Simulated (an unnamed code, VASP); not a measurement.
**EuBi: VASP beside the unnamed code**

```
Eu Bi
1.0
     0.00000    3.83072    3.83072
     3.83072    0.00000    3.83072
     3.83072    3.83072    0.00000
Eu Bi
1 1
Direct
  0.00000 0.00000 0.00000
  0.25000 0.25000 0.25000
```

Alike in both runs: task single point; functional PBE; k mesh 8 × 8 × 8; occupations gaussian, width 0.05 eV; collinear spin.

```csv
,VASP,unnamed code
version,VASP 6.6.1,unnamed code
potentials or method,"VASP PAW PBE potentials, release 64 (Eu, Bi_d)","scalar-relativistic, plane waves, PAW"
plane-wave cutoff (eV),520,420
valence electrons in the cell,32,32
```

```tsv
	VASP	unnamed code	unnamed code less VASP
gap on the k mesh at the Fermi level (eV)	none	none	-
pressure (GPa)	-1.6	-1.5	+0.10
net moment per atom (μB)	3.56	3.00	-0.560
size of the moment on the site where the two differ most (μB)	0.08	0.39	+0.318
```

The net moments are unlike, so the other rows may belong to different states. Site moments also hang on the region over which each program counts them. A gap of «none» marks a metal or a gap that the smearing closes. The unnamed code's warnings: given moment on shells.

Spin-orbit coupling is off throughout.

Run times:

|  | VASP | unnamed code |
| --- | --- | --- |
| wall time | not given | 11 s |
| run on | 1 core | 2 threads |
| processor | Intel Xeon 6975P-C (Granite Rapids) | AMD EPYC 7R43 (Zen 3) |
| launch command | `mpirun -np 1 vasp_std > vasp.out` | `dft run input.yaml --threads 2 --pin off --max-ram 2662MiB --backend cpu --events-out ev --progress --plain --runs-dir out` |

Each time is that of a single run on a shared host, so it is rough. A time includes anything else that the run computed. The unnamed code was a development build.
